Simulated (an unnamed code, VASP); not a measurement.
## Sr: VASP beside the unnamed code

Contents of INCAR:

```
PREC = Accurate ; ENCUT = 600
EDIFF = 1E-6 ; ISMEAR = 0
SIGMA = 0.1 ; LREAL = False
LASPH = True ; NELM = 80
ALGO = Fast ; ISIF = 3
LWAVE = False ; LCHARG = False
GGA = PS ; IBRION = 2
NSW = 100 ; EDIFFG = -0.01
```

File KPOINTS:

```
Automatic mesh
0
Gamma
  18 18 18
```

Contents of POSCAR:

```
Sr
1.0
   -2.1377003504      2.1377003504      3.2521992324
    2.1377003504     -2.1377003504      3.2521992324
    2.1377003504      2.1377003504     -3.2521992324
Sr
1
Direct
    0.0000000000      0.0000000000      0.0000000000
```

Input for the unnamed code:

```yaml
crystal:
  lattice:
    - [-2.1377003504, 2.1377003504, 3.2521992324]
    - [2.1377003504, -2.1377003504, 3.2521992324]
    - [2.1377003504, 2.1377003504, -3.2521992324]
  atoms:
    - { symbol: Sr, position: [0.0, 0.0, 0.0] }
basis:
  ecutwfc: 420
kpoints:
  mp_grid: { grid: [18, 18, 18] }
hamiltonian:
  xc: pbesol
scf:
  occupations: { method: gaussian, width: 0.1 }
output:
  forces: true
  stress: true
  eigenvalues: true
relax:
  adjacent_minimum: "off"
  f_tol: 0.01
  max_steps: 80
  cell: { stress_tol: 0.05 }
```

Alike in both runs: task relaxation of cell and atoms; functional PBEsol; k mesh 18 × 18 × 18; occupations gaussian, width 0.1 eV; no spin polarisation.

|  | VASP | unnamed code |
| --- | --- | --- |
| version | VASP 6.6.1 | unnamed code |
| potentials or method | VASP PAW PBE potentials, release 64 (Sr_sv) | scalar-relativistic, plane waves, PAW |
| plane-wave cutoff (eV) | 600 | 420 |
| valence electrons in the cell | 10 | 10 |

```tsv
	VASP	unnamed code	unnamed code less VASP
gap on the k mesh at the Fermi level, each at its own relaxed structure (eV)	none	none	-
relaxed volume (Å³/atom)	51.92	51.92	+0.003
relaxed length of the cell vector where the two differ most in proportion (Å)	4.186	4.189	+0.0034
```

VASP's potentials were made for PBE, not for PBEsol. A gap of «none» marks a metal or a gap that the smearing closes.
